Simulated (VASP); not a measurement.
Wanted: the native input for a VASP 6.6.1 run.

| Property | Result |
| --- | --- |
| Task | single point |
| Functional | PBEsol |
| Potentials or basis | VASP PAW PBE potentials, release 64 (Sc_sv, Al, N) |
| Cutoff | 600 eV |
| k mesh | 8 × 6 × 8 |
| Occupations | gaussian, width 0.02 eV |
| Spin | no spin polarisation |
| Dipole correction | no |
| Further INCAR settings | ALGO = Normal; EDIFF = 1e-06; NBANDS = 30 |

The structure of ScAl3N4 lies in POSCAR:

```
ScAl3N4
1.0
   -3.1762042964      0.0000000000      0.0000000000
    0.0000000000      5.5471673769     -0.0022327773
    1.5881021482     -2.7715850340     -5.0501339130
Sc Al N
1 3 4
Direct
    0.0059291898      0.3363302074      0.0118583796
    0.4999595423      0.8364042278     -0.0000809154
    0.7538069791      0.4169469458      0.5076139583
    0.2461492338      0.9170287797      0.4922984676
    0.8004356978      0.1310045623      0.6008713955
    0.3055267492      0.6425223499      0.6110534985
    0.5673727530      0.2131983969      0.1347455060
    0.0568198550      0.7425645302      0.1136397100
```

This cell differs from its parent crystal: strained cell.

One way to write it, as run:

INCAR

```
ALGO = Normal
EDIFF = 1E-6
ENCUT = 600
GGA = PS
GGA_COMPAT = False
ISIF = 2
ISMEAR = 0
LASPH = True
LCHARG = True
LELF = True
LREAL = False
LVHAR = True
LWAVE = False
NBANDS = 30
NELM = 120
PREC = Accurate
SIGMA = 0.02
```

KPOINTS

```
k-points
0
Gamma
  8 6 8
```

Potentials or basis: VASP PAW PBE potentials, release 64 (Sc_sv, Al, N).

Launch:

```sh
$ cat potpaw_PBE.64/Sc_sv/POTCAR potpaw_PBE.64/Al/POTCAR potpaw_PBE.64/N/POTCAR > POTCAR
$ mpirun -np 1 vasp_std > vasp.out
```

Results of the run:

```
Pressure               : 3.8 GPa
Largest force          : 0.286 eV/Å
Band gap on the k mesh : 3.75 eV (least direct gap 3.93 eV)
```

Caveat: the cell differs from its parent crystal (strained cell); the cell stands under pressure; the PAW data sets were made with another functional, which shifts forces and pressure a little.

It took 6.5 min on 1 thread of Oxide Virtual Turin-like Processor, on a shared host, peak memory 0.44 GiB.
